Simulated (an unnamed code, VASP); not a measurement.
## Two plane-wave programs on SiNi2

```
CELL_PARAMETERS angstrom
3.91193 0.00000 0.00000
-1.95596 3.38783 0.00000
0.00000 0.00000 4.99145
ATOMIC_POSITIONS crystal
Si 0.33333 0.66667 0.75000
Si 0.66667 0.33333 0.25000
Ni 0.00000 0.00000 0.00000
Ni 0.00000 0.00000 0.50000
Ni 0.33333 0.66667 0.25000
Ni 0.66667 0.33333 0.75000
```

Alike in both runs: task single point; functional PBE; k mesh 12 × 12 × 8; occupations gaussian, width 0.1 eV; no spin polarisation.

|  | VASP | unnamed code |
| --- | --- | --- |
| version | VASP 6.6.1 | unnamed code |
| potentials or method | VASP PAW PBE potentials, release 64 (Si, Ni) | scalar-relativistic, plane waves, PAW |
| plane-wave cutoff (eV) | 600 | 420 |
| valence electrons in the cell | 48 | 80 |

|  | VASP | unnamed code | unnamed code less VASP |
| --- | --- | --- | --- |
| gap on the k mesh at the Fermi level (eV) | none | none | - |
| pressure (GPa) | 0.0 | 0.0 | +0.02 |
| traceless stress, the component that is largest in VASP (GPa) | -0.11 | -0.01 | +0.109 |

A gap of «none» marks a metal or a gap that the smearing closes. VASP's potentials hold 48 valence electrons a cell and the unnamed code's 80, so a difference there can come from the potentials and not from the codes.

Cost of the runs:

- unnamed code: 60 s of wall time on 1 thread of an AMD EPYC 9R45 (Zen 5), started by `dft run input.yaml --threads 1 --pin off --max-ram 2560MiB --backend cpu --events-out ev --progress --plain --runs-dir out`.

Each run was timed once on a host shared with other jobs, which can slow it. A time includes anything else that the run computed. The unnamed code was a development build.
